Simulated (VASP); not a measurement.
Wanted: the native input for a VASP 6.6.1 run.

* Task: single point
* Functional: PBE
* Potentials or basis: VASP PAW PBE potentials, release 64 (Nb_sv, Sb, F)
* Cutoff: 600 eV
* k mesh: 2 × 2 × 3
* Occupations: gaussian, width 0.15 eV
* Spin: no spin polarisation
* Dipole correction: no
* Further INCAR settings: ALGO = Normal; EDIFF = 1e-06; NBANDS = 33

The structure of Nb2Sb3F lies in POSCAR:

```
Nb2Sb3F
1.0
    6.1664889953      0.0000000029      0.0000000000
   -3.0832445002      5.3403361207      0.0000000000
    0.0000000000      0.0000000000      4.3784436745
Nb Sb F
2 3 1
Direct
    0.6666666667      0.3333333333      0.0000000000
    0.3333333333      0.6666666667      0.0000000000
    0.5000000000      0.5000000000      0.5000000000
    0.5000000000      0.0000000000      0.5000000000
    0.0000000000      0.5000000000      0.5000000000
    0.0000000000      0.0000000000      0.0000000000
```

The cell was generated, and may not be a known phase.

These files were run (other wordings do the same):

INCAR

```
PREC = Accurate
ENCUT = 600
EDIFF = 1E-6
ISMEAR = 0
SIGMA = 0.15
LREAL = F
LASPH = T
NELM = 120
ALGO = Normal
ISIF = 2
LWAVE = F
LCHARG = F
GGA = PE
NBANDS = 33
GGA_COMPAT = F
```

KPOINTS

```
regular mesh
0
Gamma
  2 2 3
```

Potentials or basis: VASP PAW PBE potentials, release 64 (Nb_sv, Sb, F).

The run is started by

```sh
$ cat potpaw_PBE.64/Nb_sv/POTCAR potpaw_PBE.64/Sb/POTCAR potpaw_PBE.64/F/POTCAR > POTCAR
$ mpirun -np 1 vasp_std > vasp.out
```

It gave:

```
Pressure               : 0.1 GPa
Band gap on the k mesh : zero (bands 24 and 25 overlap by 0.04 eV)
```

Caveat: the k points lie up to 0.59 Å⁻¹ apart; spin-orbit coupling is left out, which moves the levels of the heavy elements.

Wall time 43 s on 1 thread of Intel Xeon 8481C, on a shared host, peak memory 0.28 GiB.
